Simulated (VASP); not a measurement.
# MgAl2Sb2 (P-3m1) in VASP: single point with PBEsol

Aim: the single point of MgAl2Sb2 with PBEsol.

Program: VASP 6.6.1. These are calculated values, not measurements. Logs are shortened: lines on timing, memory, paths and dates and some standing lists are left out, and cuts for length are marked.

## (1) The cell of the first run

Symmetry: P-3m1, No. 164, trigonal system. The conventional cell has a = 4.604 Å, b = 4.604 Å, c = 7.086 Å, α = 90.00°, β = 90.00°, γ = 120.00°. Mg (site symmetry -3m) has 6 Sb at 3.12 Å and 6 Al at 3.74 Å within 4.1 Å. Al (site symmetry 3m) has 4 Sb at 2.83 to 2.84 Å and 3 Al at 3.23 Å and 3 Mg at 3.74 Å within 3.8 Å. Within 3.7 Å of Sb (site symmetry 3m) lie 4 Al at 2.83 to 2.84 Å and 3 Mg at 3.12 Å.

## (2) Single point, PBEsol

The input, INCAR:

```
  PREC = Accurate
  ENCUT = 600
  EDIFF = 1E-6
  ISMEAR = -1
  SIGMA = 0.1
  LREAL = False
  LASPH = True
  NELM = 120
  ALGO = Normal
  ISIF = 2
  LWAVE = False
  LCHARG = False
  GGA = PS
  NBANDS = 17
  GGA_COMPAT = False
```

The input, KPOINTS:

```
Automatic mesh
0
Gamma
  5 5 3
```

The input, POSCAR:

```
MgAl2Sb2
1.0
    4.6038000000      0.0000000000      0.0000000000
   -2.3019000000      3.9870000000      0.0000000000
    0.0000000000      0.0000000000      7.0863000000
Mg Al Sb
1 2 2
Direct
    0.0000000000      0.0000000000      0.0000000000
    0.6666666667      0.3333333333      0.3708000000
    0.3333333333      0.6666666667      0.6292000000
    0.6666666667      0.3333333333      0.7697000000
    0.3333333333      0.6666666667      0.2303000000
```

Potentials or basis: VASP PAW PBE potentials, release 64 (Mg, Al, Sb).

On the command line:

```sh
> cat potpaw_PBE.64/Mg/POTCAR potpaw_PBE.64/Al/POTCAR potpaw_PBE.64/Sb/POTCAR > POTCAR
> mpirun -np 1 vasp_std > vasp.out
```

OUTCAR:

```text
PREC = Accurate
   ENCUT = 600
   EDIFF = 1E-6
   ISMEAR = -1
   LREAL = False
   LASPH = True
   NELM = 120
   ISIF = 2
   GGA = PS

 ion  position               nearest neighbor table
   1  0.000  0.000  0.000-   5 3.12   4 3.12   5 3.12   4 3.12   4 3.12   5 3.12
   2  0.667  0.333  0.371-   4 2.83   5 2.84   5 2.84   5 2.84   3 3.23   3 3.23   3 3.23
   3  0.333  0.667  0.629-   5 2.83   4 2.84   4 2.84   4 2.84   2 3.23   2 3.23   2 3.23
   4  0.667  0.333  0.770-   2 2.83   3 2.84   3 2.84   3 2.84   1 3.12   1 3.12   1 3.12
   5  0.333  0.667  0.230-   3 2.83   2 2.84   2 2.84   2 2.84   1 3.12   1 3.12   1 3.12

  LATTYP: Found a hexagonal cell.
 ALAT       =     4.6038000000
 C/A-ratio  =     1.5392284634

  Lattice vectors:

 A1 = (   4.6038000000,   0.0000000000,   0.0000000000)
 A2 = (  -2.3019000000,   3.9870000000,   0.0000000000)
 A3 = (   0.0000000000,   0.0000000000,   7.0863000000)

Analysis of symmetry for initial positions (statically):
=====================================================================
 Subroutine PRICEL returns:
 Original cell was already a primitive cell.

 Routine SETGRP: Setting up the symmetry group for a
 hexagonal supercell.

 Subroutine GETGRP returns: Found 12 space group operations
 (whereof 12 operations were pure point group operations)
 out of a pool of 24 trial point group operations.

The static configuration has the point symmetry D_3d.

Analysis of symmetry for dynamics (positions and initial velocities):
=====================================================================
 Subroutine PRICEL returns:
 Original cell was already a primitive cell.

 Routine SETGRP: Setting up the symmetry group for a
 hexagonal supercell.

 Subroutine GETGRP returns: Found 12 space group operations
 (whereof 12 operations were pure point group operations)
 out of a pool of 24 trial point group operations.

The dynamic configuration has the point symmetry D_3d.

 Subroutine INISYM returns: Found 12 space group operations
 (whereof 12 operations are pure point group operations),
 and found     1 'primitive' translations

----------------------------------------------------------------------------------------

                                     Primitive cell

  volume of cell :     130.0715

  direct lattice vectors                    reciprocal lattice vectors
     4.603800000  0.000000000  0.000000000     0.217211868  0.125407575  0.000000000
    -2.301900000  3.987000000  0.000000000     0.000000000  0.250815149  0.000000000
     0.000000000  0.000000000  7.086300000     0.000000000  0.000000000  0.141117367

  length of vectors
     4.603800000  4.603793285  7.086300000     0.250814783  0.250815149  0.141117367

  position of ions in fractional coordinates (direct lattice)
     0.000000000  0.000000000  0.000000000
     0.666666667  0.333333333  0.370800000
     0.333333333  0.666666667  0.629200000
     0.666666667  0.333333333  0.769700000
     0.333333333  0.666666667  0.230300000

  ion indices of the primitive-cell ions
   primitive index   ion index
                 1           1
                 2           2
                 3           3
                 4           4
                 5           5

----------------------------------------------------------------------------------------

 KPOINTS: Automatic mesh

Automatic generation of k-mesh.
 Grid dimensions read from file:
 generate k-points for:    5    5    3

 Generating k-lattice:

  Cartesian coordinates                     Fractional coordinates (reciprocal lattice)
     0.043442374  0.025081515  0.000000000     0.200000000  0.000000000  0.000000000
     0.000000000  0.050163030  0.000000000     0.000000000  0.200000000  0.000000000
     0.000000000  0.000000000  0.047039122     0.000000000  0.000000000  0.333333333

  Length of vectors
     0.050162957  0.050163030  0.047039122

  Shift w.r.t. Gamma in fractional coordinates (k-lattice)
     0.000000000  0.000000000  0.000000000

 Subroutine IBZKPT returns following result:
 ===========================================

 Found     12 irreducible k-points:

 Following reciprocal coordinates:
            Coordinates               Weight
  0.000000  0.000000  0.000000      1.000000
  0.200000  0.000000  0.000000      6.000000
  0.400000  0.000000  0.000000      6.000000
  0.200000  0.200000  0.000000      6.000000
  0.400000  0.200000  0.000000      6.000000
  0.000000  0.000000  0.333333      2.000000
  0.200000  0.000000  0.333333      6.000000
  0.000000  0.200000  0.333333      6.000000
  0.400000  0.000000  0.333333      6.000000
  0.000000  0.400000  0.333333      6.000000
  0.200000  0.200000  0.333333     12.000000
  0.400000  0.200000  0.333333     12.000000
   k-points           NKPTS =     12   k-points in BZ     NKDIM =     12   number of bands    NBANDS=     17
   number of dos      NEDOS =    301   number of ions     NIONS =      5
   total plane-waves  NPLWV =  96000
   dimension x,y,z NGX =    40 NGY =   40 NGZ =   60
   dimension x,y,z NGXF=    80 NGYF=   80 NGZF=  120
   ions per type =               1   2   2
   NGX,Y,Z   is equivalent  to a cutoff of  14.44, 14.44, 14.08 a.u.
   NGXF,Y,Z  is equivalent  to a cutoff of  28.89, 28.89, 28.15 a.u.
 SYSTEM =  unknown system
   PREC   = accura    normal or accurate (medium, high low for compatibility)
   ISTART =      0    job   : 0-new  1-cont  2-samecut
   ICHARG =      2    charge: 1-file 2-atom 10-const
   ISPIN  =      1    spin polarized calculation?
   LNONCOLLINEAR =      F non collinear calculations
   LSORBIT =      F    spin-orbit coupling
   LASPH  =      T    aspherical Exc in radial PAW
   ENCUT  =  600.0 eV  44.10 Ry    6.64 a.u.   9.19  9.19 14.15*2*pi/ulx,y,z
   NELM   =    120;   NELMIN=  2; NELMDL= -5     # of ELM steps
   EDIFF  = 0.1E-05   stopping-criterion for ELM
   LREAL  =      F    real-space projection
   EDIFFG = 0.1E-04   stopping-criterion for IOM
   NSW    =      0    number of steps for IOM
   IBRION =     -1    ionic relax: 0-MD 1-quasi-New 2-CG
   NFREE  =      0    steps in history (QN), initial steepest desc. (CG)
   ISIF   =      2    stress and relaxation
   ISYM   =      2    0-nonsym 1-usesym 2-fastsym
   POTIM  = 0.5000    time-step for ionic-motion
   TEBEG  =    0.0;   TEEND  =   0.0 temperature during run
   PSTRESS=    0.0 pullay stress
   NELECT =      18.0000    total number of electrons
   NUPDOWN=      -1.0000    fix difference up-down
   EMIN   =  10.00;   EMAX   =-10.00  energy-range for DOS
   EFERMI =   0.00;   METHOD = LEGACY
   ISMEAR =    -1;   SIGMA  =   0.10  broadening in eV -4-tet -1-fermi 0-gaus
   EFERMI_NEDOS =   21; number of points for ismear=-14 and -15
   IALGO  =     38    algorithm
   IMIX   =      4    mixing-type and parameters
     AMIX     =   0.40;   BMIX     =  1.00
     AMIX_MAG =   1.60;   BMIX_MAG =  1.00
  volume/ion in A,a.u.               =      26.01       175.55
  Fermi-wavevector in a.u.,A,eV,Ry     =   0.846782  1.600186  9.755917  0.717040
  Thomas-Fermi vector in A             =   1.962184
   LORBIT       =      0    0 simple, 1 ext, 2 COOP (PROOUT), +10 PAW based schemes
   GGA     = PS    functional components
   LHFCALC =     F    Hartree Fock is set to
   AEXX    =    0.0000 exact exchange contribution
   IVDW    =     0    specifies the selected vdW correction
   LEPSILON=     F    determine dielectric tensor
   LRPA    =     F    only Hartree local field effects (RPA)
 non-spin polarized calculation
  energy-cutoff  :      600.00
  volume of cell :      130.07
 maximum number of plane-waves:      4364
 NGX is ok and might be reduce to    40

 number of electron      18.0000000 magnetization

 Free energy of the ion-electron system (eV)
  ---------------------------------------------------
  ext. energy  EPLUGINS =         0.00000000
  ---------------------------------------------------
  free energy    TOTEN  =       -18.91934808 eV

  energy without entropy =      -18.84022818  energy(sigma->0) =      -18.87978813

 E-fermi :   5.7152     XC(G=0):  -9.1412

 val. band max:        5.6564925513   @ k =   0.2000   0.2000   0.3333
 cond. band min:       5.7509428918   @ k =   0.4000   0.2000   0.3333
 fundamental gap:      0.0944503406
 Fermi energy:         5.7152345393

 k-point     1 :       0.0000    0.0000    0.0000
  band No.  band energies     occupation
      1      -5.7614      2.00000
      2      -4.2677      2.00000
      3      -0.6098      2.00000
      4       3.3035      2.00000
      5       3.3035      2.00000
      6       3.8840      2.00000
[... 9 lines left out ...]
     16       8.9372      0.00000
     17       9.3143      0.00000

 k-point     2 :       0.2000    0.0000    0.0000
  band No.  band energies     occupation
      1      -5.4810      2.00000
      2      -4.1048      2.00000
      3      -0.2979      2.00000
      4       1.1697      2.00000
      5       2.4836      2.00000
      6       2.7683      2.00000
[... 9 lines left out ...]
     16       9.1471      0.00000
     17       9.4942      0.00000

 k-point     3 :       0.4000    0.0000    0.0000
  band No.  band energies     occupation
      1      -4.7922      2.00000
      2      -3.9397      2.00000
      3      -0.3142      2.00000
      4       0.2420      2.00000
      5       1.1231      2.00000
      6       2.2207      2.00000
[... 152 lines left out ...]
 k-point    11 :       0.2000    0.2000    0.3333
  band No.  band energies     occupation
      1      -4.7822      2.00000
      2      -4.2205      2.00000
      3      -0.1677      2.00000
      4       0.3229      2.00000
      5       1.6721      2.00000
      6       2.1996      2.00000
[... 9 lines left out ...]
     16      10.1073      0.00000
     17      11.3294      0.00000

 k-point    12 :       0.4000    0.2000    0.3333
  band No.  band energies     occupation
      1      -4.3062      2.00000
      2      -4.0761      2.00000
      3      -0.5957      2.00000
      4      -0.3578      2.00000
      5       1.1460      2.00000
      6       1.9537      2.00000
[... 9 lines left out ...]
     16      10.3590      0.00000
     17      10.5754      0.00000

------------------------ aborting loop because EDIFF is reached ----------------------------------------

  FORCE on cell =-STRESS in cart. coord.  units (eV):
  Direction    XX          YY          ZZ          XY          YZ          ZX
  --------------------------------------------------------------------------------------
  -------------------------------------------------------------------------------------
  Total       -1.3453877     -1.3453825     -1.5300174      0.0000000      0.0000000     -0.0000000
  in kB      -16.5720339    -16.5719694    -18.8462410      0.0000000      0.0000000     -0.0000000
  external PRESSURE =     -17.3300815 kB  Pullay stress =       0.0000000 kB

 VOLUME and BASIS-vectors are now :
 -----------------------------------------------------------------------------
  energy-cutoff  :      600.00
  volume of cell :      130.07
      direct lattice vectors                 reciprocal lattice vectors
     4.603800000  0.000000000  0.000000000     0.217211868  0.125407575  0.000000000
    -2.301900000  3.987000000  0.000000000     0.000000000  0.250815149  0.000000000
     0.000000000  0.000000000  7.086300000     0.000000000  0.000000000  0.141117367

 POSITION                                       TOTAL-FORCE (eV/Angst)
 -----------------------------------------------------------------------------------
      0.00000      0.00000      0.00000         0.000000     -0.000000      0.000000
      2.30190      1.32900      2.62760         0.000000     -0.000000     -0.044522
     -0.00000      2.65800      4.45870        -0.000000     -0.000000      0.044522
      2.30190      1.32900      5.45433        -0.000000     -0.000000     -0.038127
     -0.00000      2.65800      1.63197         0.000000      0.000000      0.038127
 -----------------------------------------------------------------------------------
    total drift:                                0.000000     -0.000000      0.000000

  FREE ENERGIE OF THE ION-ELECTRON SYSTEM (eV)
  ---------------------------------------------------
  free  energy   TOTEN  =       -18.9193480824 eV

  energy  without entropy=      -18.8402281845  energy(sigma->0) =      -18.87978813
```

Run time: 37 s. Hardware: 1 thread of Intel Xeon 8481C, shared host; peak memory 0.31 GiB.

Results:

```yaml
Free_energy: -18.9193 eV
Pressure: -1.7 GPa
Largest_force: 0.045 eV/Å
Band_gap_on_the_k_mesh: zero (bands 9 and 10 overlap by 0.44 eV)
```

Forces in eV/Å, atoms in the order of the input:
```
Mg   0.000  0.000  0.000
Al   0.000  0.000 -0.045
Al   0.000  0.000  0.045
Sb   0.000  0.000 -0.038
Sb   0.000  0.000  0.038
```

Levels at points of the mesh, in eV from the Fermi level:
```csv
k point,band 7,band 8,band 9,band 10,band 11,band 12
"(0.00, 0.00, 0.00)",-1.24,-1.24,-0.83,-0.32,1.37,1.37
```

Caveat: the PAW data sets were made with another functional, which shifts forces and pressure a little; spin-orbit coupling is left out, which moves the levels of the heavy elements.

The gap in the log of VASP goes by the Fermi energy; the results here count the filled bands.